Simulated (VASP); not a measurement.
A run of VASP 6.6.1 is set up as follows.

INCAR

```
SYSTEM = PrYSe3
ALGO = Normal
EDIFF = 1E-6
ENCUT = 500
GGA = PE
GGA_COMPAT = .False.
ISIF = 2
ISMEAR = 0
LASPH = .True.
LCHARG = .False.
LMAXMIX = 6
LREAL = .False.
LWAVE = .False.
NBANDS = 28
NELM = 200
PREC = Accurate
SIGMA = 0.15
```

KPOINTS

```
k-points
0
Gamma
  3 3 2
  0 0 0
```

The input POSCAR:

```
PrYSe3
1.0
    3.7662487560     -3.7977933385      0.0000000000
    3.7662487560      3.7977933385      0.0000000000
    0.0000000000      0.0000000000      5.4683426046
Pr Y Se
1 1 3
Direct
    0.0000000000      0.0000000000      0.5000000000
    0.5000000000      0.5000000000      0.5000000000
    0.0000000000      0.5000000000      0.0000000000
    0.5000000000      0.0000000000      0.0000000000
    0.0000000000      0.0000000000      0.0000000000
```

Potentials or basis: VASP PAW PBE potentials, release 64 (Pr_3, Y_sv, Se), 4f in core.

The run is started by

```console
$ cat potpaw_PBE.64/Pr_3/POTCAR potpaw_PBE.64/Y_sv/POTCAR potpaw_PBE.64/Se/POTCAR > POTCAR
$ mpirun -np 1 vasp_std > vasp.out
```

Task: Predict the band gap on the k mesh.

Result: Zero (bands 20 and 21 overlap by 0.96 eV).

Task: What does it give for the pressure?

Result: 0.2 GPa.

Stress tensor (GPa, compression positive):
```
0.36 0.00 0.00
0.00 0.09 0.00
0.00 0.00 0.08
```

Caveat: the k points lie up to 0.57 Å⁻¹ apart, too coarse for converged energies and pressures of a metal; spin-orbit coupling is left out, which moves the levels of the heavy elements; the 4f electrons are frozen in the core, so they carry no moment and show no levels; the run has no spin polarisation. With open d or f shells a metallic result of PBE can be an artefact of self-interaction; +U or a hybrid may open a gap.

The PBE single point behind this (5 atoms in its input) needed 42 s of wall time on one MPI rank of AMD EPYC 7R43 (Zen 3). The host was shared with other jobs, which can slow a run.
